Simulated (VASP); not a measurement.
Set up this calculation in VASP 6.6.1, as the native input.

| Item | Value |
| --- | --- |
| Task | single point |
| Functional | r2SCAN |
| Potentials or basis | VASP PAW PBE potentials, release 64 (C, O) |
| Cutoff | 520 eV |
| k mesh | 8 × 8 × 8 |
| Occupations | gaussian, width 0.01 eV |
| Spin | no spin polarisation |
| Dipole correction | no |
| Further INCAR settings | ALGO = Normal; EDIFF = 1e-06; NBANDS = 25 |

The system is CO2.

```
C O
1.0
    -1.91491    1.91491    2.90676
     1.91491   -1.91491    2.90676
     1.91491    1.91491   -2.90676
C O
2 4
Cartesian
  0.0000 0.0000 0.0000
  0.0000 1.9149 1.4534
  0.6409 0.9575 0.7267
  -0.9575 1.2740 2.1801
  1.2740 0.9575 3.6334
  2.8724 0.6409 -0.7267
```

The input as run:

POSCAR

```
CO2
1.0
   -1.9149073809      1.9149073809      2.9067567227
    1.9149073809     -1.9149073809      2.9067567227
    1.9149073809      1.9149073809     -2.9067567227
C O
2 4
Direct
    0.0000000000      0.0000000000      0.0000000000
    0.7500000000      0.2500000000      0.5000000000
    0.3750000000      0.2923507873      0.4173507873
    0.7076492127      0.1250000000      0.0826492127
    0.8750000000      0.9576492127      0.5826492127
    0.0423507873      0.6250000000      0.9173507873
```

INCAR.step1

```
PREC     = Accurate       # precision mode
ENCUT    = 520            # plane-wave cutoff, eV
ISMEAR   = 0              # smearing method
SIGMA    = 0.01           # smearing width, eV
LREAL    = F              # projectors in reciprocal space
LASPH    = T              # aspherical terms in the spheres
NELM     = 100            # most SCF steps
NBANDS   = 25             # bands
GGA      = PE             # functional
ALGO     = Normal         # electronic algorithm
EDIFF    = 1E-4           # SCF threshold, eV
LWAVE    = T              # write WAVECAR
LCHARG   = F              # write CHGCAR
```

INCAR.step2

```
PREC     = Accurate       # precision mode
ENCUT    = 520            # plane-wave cutoff, eV
EDIFF    = 1E-6           # SCF threshold, eV
ISMEAR   = 0              # smearing method
SIGMA    = 0.01           # smearing width, eV
LREAL    = F              # projectors in reciprocal space
LASPH    = T              # aspherical terms in the spheres
NELM     = 100            # most SCF steps
ALGO     = Normal         # electronic algorithm
ISIF     = 2              # what is computed and relaxed
LWAVE    = F              # write WAVECAR
LCHARG   = F              # write CHGCAR
METAGGA  = R2SCAN         # meta-GGA
LMIXTAU  = T            
NBANDS   = 25             # bands
ISTART   = 1
```

KPOINTS

```
regular mesh
0
Gamma
  8 8 8
```

Potentials or basis: VASP PAW PBE potentials, release 64 (C, O).

Run with:

```sh
$ cat potpaw_PBE.64/C/POTCAR potpaw_PBE.64/O/POTCAR > POTCAR
$ cp INCAR.step1 INCAR
$ mpirun -np 1 vasp_std > vasp.out
$ cp INCAR.step2 INCAR
$ mpirun -np 1 vasp_std > vasp.out
```

Results of the run:

```
Pressure               : 22.8 GPa
Largest force          : 1.139 eV/Å
Band gap on the k mesh : 8.70 eV (least direct gap 9.15 eV)
```

Caveat: the cell stands under pressure; the PAW data sets were made with another functional, which shifts forces and pressure a little.

Wall time 2.2 min on 1 thread of Intel(R) Xeon(R) 6975P-C (Granite Rapids) (shared host), peak memory 0.19 GiB.
